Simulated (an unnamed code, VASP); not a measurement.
**One calculation of AgCl, two programs**

Contents of INCAR:

```
PREC     = Accurate       # precision mode
ENCUT    = 520            # plane-wave cutoff, eV
EDIFF    = 1E-8           # SCF threshold, eV
ISMEAR   = -1             # smearing method
SIGMA    = 0.03           # smearing width, eV
LREAL    = F              # projectors in reciprocal space
LASPH    = T              # aspherical terms in the spheres
NELM     = 100            # most SCF steps
ALGO     = Normal         # electronic algorithm
ISIF     = 2              # what is computed and relaxed
LWAVE    = F              # write WAVECAR
LCHARG   = F              # write CHGCAR
GGA      = PE             # functional
LEFG     = T            
NBANDS   = 26             # bands
```

Contents of KPOINTS:

```
regular mesh
0
Gamma
  9 9 8
```

Contents of POSCAR:

```
AgCl
1.0
    1.8583528837     -5.5193015266      0.0000000000
    1.8583528837      5.5193015266      0.0000000000
    0.0000000000      0.0000000000      3.8977007353
Ag Cl
2 2
Direct
    0.3965554000      0.6034446000      0.7500000000
    0.6034446000      0.3965554000      0.2500000000
    0.8654487300      0.1345512700      0.2500000000
    0.1345512700      0.8654487300      0.7500000000
```

Input for the unnamed code:

```yaml
crystal:
  lattice:
    - [1.8583528837, -5.5193015266, 0.0]
    - [1.8583528837, 5.5193015266, 0.0]
    - [0.0, 0.0, 3.8977007353]
  atoms:
    - { symbol: Ag, position: [0.3965554, 0.6034446, 0.75] }
    - { symbol: Ag, position: [0.6034446, 0.3965554, 0.25] }
    - { symbol: Cl, position: [0.86544873, 0.13455127, 0.25] }
    - { symbol: Cl, position: [0.13455127, 0.86544873, 0.75] }
kpoints:
  mp_grid: { grid: [9, 9, 8] }
scf:
  occupations: { method: fermi_dirac, width: 0.03 }
hamiltonian:
  xc: pbe
  pseudopotentials: { kind: all_electron, datasets: crystal }
output:
  forces: true
  stress: true
  eigenvalues: true
  efg: { contact_densities: true }
```

Change from the starting cell: volume scaled by 0.98, crystal datasets.

Alike in both runs: task electric field gradients; functional PBE; k mesh 9 × 9 × 8; occupations fermi-dirac, width 0.03 eV; no spin polarisation.

|  | VASP | unnamed code |
| --- | --- | --- |
| version | VASP 6.6.1 | unnamed code |
| potentials or method | VASP PAW PBE potentials, release 64 (Ag, Cl), cutoff 520 eV | all-electron PAW with datasets made for the crystal, scalar-relativistic |

```csv
,VASP,unnamed code,unnamed code less VASP
pressure (GPa),2.7,2.9,+0.16
"traceless stress, the component that is largest in VASP (GPa)",-0.15,-0.20,-0.049
rms of the force components (eV/Å),0.008,0.010,+0.0020
size of Vzz on the site where it differs most (V/Å²),52.8,50.3,-2.54
```

Atom by atom the forces differ by 0.002 eV/Å (rms over components). The unnamed code ran all-electron here, and VASP with PAW potentials.

Run times:

|  | unnamed code | VASP |
| --- | --- | --- |
| wall time | 27 s | not given |
| run on | 1 thread | 1 core |
| processor | Intel Xeon Platinum 8488C (Sapphire Rapids) | Intel Xeon 8259CL |
| launch command | `dft run input.yaml --threads 1 --pin off --max-ram 6144MiB --backend cpu --events-out ev --progress --plain --runs-dir out` | `mpirun -np 1 vasp_std > vasp.out` |

Each run was timed once on a shared host, so it is rough. A run may also have computed things that aren't shown. The unnamed code was a development build. These times show the scale of the cost.
